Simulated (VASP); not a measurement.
Input of a VASP 6.6.1 run:

The input INCAR:

```
PREC = Accurate
ENCUT = 690
EDIFF = 1E-6
ISMEAR = -1
SIGMA = 0.15
LREAL = False
LASPH = True
NELM = 120
ALGO = Normal
ISIF = 2
LWAVE = False
LCHARG = False
GGA = PS
NBANDS = 23
GGA_COMPAT = False
```

File KPOINTS:

```
regular mesh
0
Gamma
  13 13 7
```

POSCAR

```
Fe
1.0
    0.0000000000      1.9417400000      1.9651050000
    1.4984400000      0.0000000000      1.9651050000
    2.9968790000      3.8834790000      0.0000000000
Fe
2
Direct
    0.0000000000      0.0000000000      0.0000000000
    0.0000000000      0.0000000000      0.5000000000
```

Potentials or basis: VASP PAW PBE potentials, release 64 (Fe_sv).

Command:

```bash
$ cat potpaw_PBE.64/Fe_sv/POTCAR > POTCAR
$ mpirun -np 1 vasp_std > vasp.out
```

(1) What does it give for the band gap on the k mesh?

(2) Predict the pressure.

## Answers

(1) zero (bands 16 and 17 overlap by 1.63 eV).

(2) -28.4 GPa.

Caveat: the stress differs along the axes, from -35 to -17 GPa; the PAW data sets were made with another functional, which shifts forces and pressure a little; the run has no spin polarisation.

Timing: the PBEsol single point behind this (2 atoms in its input) needed 4.7 min of wall time on one MPI rank of Intel Xeon Platinum 8488C (Sapphire Rapids). The host was shared, so the time is rough.
